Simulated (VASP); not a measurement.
Set up this calculation in VASP 6.6.1, as the native input.

```
Task                   : single point
Functional             : PBE
Potentials or basis    : VASP PAW PBE potentials, release 64 (Ti_sv, O)
Cutoff                 : 520 eV
k mesh                 : 2 × 2 × 2, shifted
Occupations            : gaussian, width 0.1 eV
Spin                   : no spin polarisation
Dipole correction      : no
Further INCAR settings : LREAL = Auto; ALGO = Normal; EDIFF = 1e-07; NBANDS = 87; ISYM = 0
```

The structure of TiO2 lies in POSCAR:

```
TiO2
1.0
    5.6848446078     -0.0508119951     -0.2599546057
   -0.0448371290      6.2087082048     -0.0559782265
   -0.2462739765     -0.0555159317      6.3299615068
Ti O
6 12
Direct
    0.9211968570      0.0785409932      0.8709574066
    0.5186332673      0.7781355474      0.6445224891
    0.9819820680      0.5156566578      0.6760719719
    0.7007325870      0.4436039026      0.2359010882
    0.1355851824      0.1756897109      0.3415512388
    0.5038632040      0.9761184775      0.1313188374
    0.8677529510      0.8018846573      0.7207529279
    0.4112099017      0.2881209897      0.2141790155
    0.0668896938      0.1812940626      0.6349485018
    0.0341078549      0.4638348255      0.3625917336
    0.8121041787      0.1184972710      0.2210011488
    0.2840581425      0.6243464477      0.7470032702
    0.5692120286      0.0275940231      0.8491396240
    0.1644444538      0.9882686541      0.0625542951
    0.6519568315      0.5201811138      0.5171182212
    0.3875010466      0.9392977680      0.4286713117
    0.6159559825      0.7021301599      0.1267309406
    0.8737958023      0.3845258634      0.9182542127
```

These files were run (other wordings do the same):

INCAR

```
SYSTEM = TiO2
PREC = Accurate ; ENCUT = 520
EDIFF = 1E-7 ; ISMEAR = 0
SIGMA = 0.1 ; LREAL = Auto
LASPH = .True. ; NELM = 80
ALGO = Normal ; ISIF = 2
LWAVE = .False. ; LCHARG = .False.
GGA = PE ; ISYM = 0
NBANDS = 87
```

KPOINTS

```
Automatic mesh
0
Gamma
  2 2 2
  0.5 0.5 0.5
```

Potentials or basis: VASP PAW PBE potentials, release 64 (Ti_sv, O).

Launch:

```console
$ cat potpaw_PBE.64/Ti_sv/POTCAR potpaw_PBE.64/O/POTCAR > POTCAR
$ mpirun -np 1 vasp_std > vasp.out
```

It gave:

```yaml
Pressure: 0.6 GPa
Largest_force: 0.089 eV/Å
Band_gap_on_the_k_mesh: 2.77 eV (least direct gap 2.83 eV)
```

Caveat: the k points lie up to 0.55 Å⁻¹ apart.

Wall time 76 s on 1 thread of Intel(R) Xeon(R) 6975P-C (Granite Rapids), on a shared host, peak memory 0.31 GiB.
